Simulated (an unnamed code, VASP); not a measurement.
**Two plane-wave programs on Na**

```
Na
1.0
     0.00000   -3.63397    0.00000
    -3.63397    0.00000    0.00000
     0.00000    0.00000   -5.09358
Na
2
Direct
  0.50000 0.66420 0.50000
  0.00000 0.83580 0.00000
```

Change from the starting cell: mode 4 frozen in at -0.612 Å, equal normal strain along x, y and z -0.0250.

Alike in both runs: task single point; functional PBEsol; k mesh 12 × 12 × 10; occupations gaussian, width 0.15 eV; no spin polarisation.

```csv
,VASP,unnamed code
version,VASP 6.6.1,unnamed code
potentials or method,"VASP PAW PBE potentials, release 64 (Na_pv)","scalar-relativistic, plane waves, PAW"
plane-wave cutoff (eV),520,520
valence electrons in the cell,14,18
```

|  | VASP | unnamed code | unnamed code less VASP |
| --- | --- | --- | --- |
| gap on the k mesh at the Fermi level (eV) | none | none | - |
| pressure (GPa) | 1.3 | 1.3 | +0.01 |
| traceless stress, the component that is largest in VASP (GPa) | -2.33 | -2.32 | +0.004 |
| rms of the force components (eV/Å) | 0.141 | 0.140 | -0.0011 |

VASP's potentials were made for PBE, not for PBEsol. Atom by atom the forces differ by 0.001 eV/Å (rms over components). A gap of «none» marks a metal or a gap that the smearing closes. VASP's potentials hold 14 valence electrons a cell and the unnamed code's 18, so a difference there can come from the potentials and not from the codes.

Time and hardware:

|  | VASP | unnamed code |
| --- | --- | --- |
| wall time | not given | 16 s |
| run on | 1 core | 1 thread |
| processor | Intel Xeon 8259CL | Arm Neoverse V1 |
| launch command | `mpirun -np 1 vasp_std > vasp.out` | `dft run input.yaml --threads 1 --pin off --max-ram 2048MiB --backend cpu --events-out ev --progress --plain --runs-dir out` |

Each time is that of a single run on a shared host, so it is rough. A run may also have computed things that aren't shown. The unnamed code was a development build. These times show the scale of the cost.
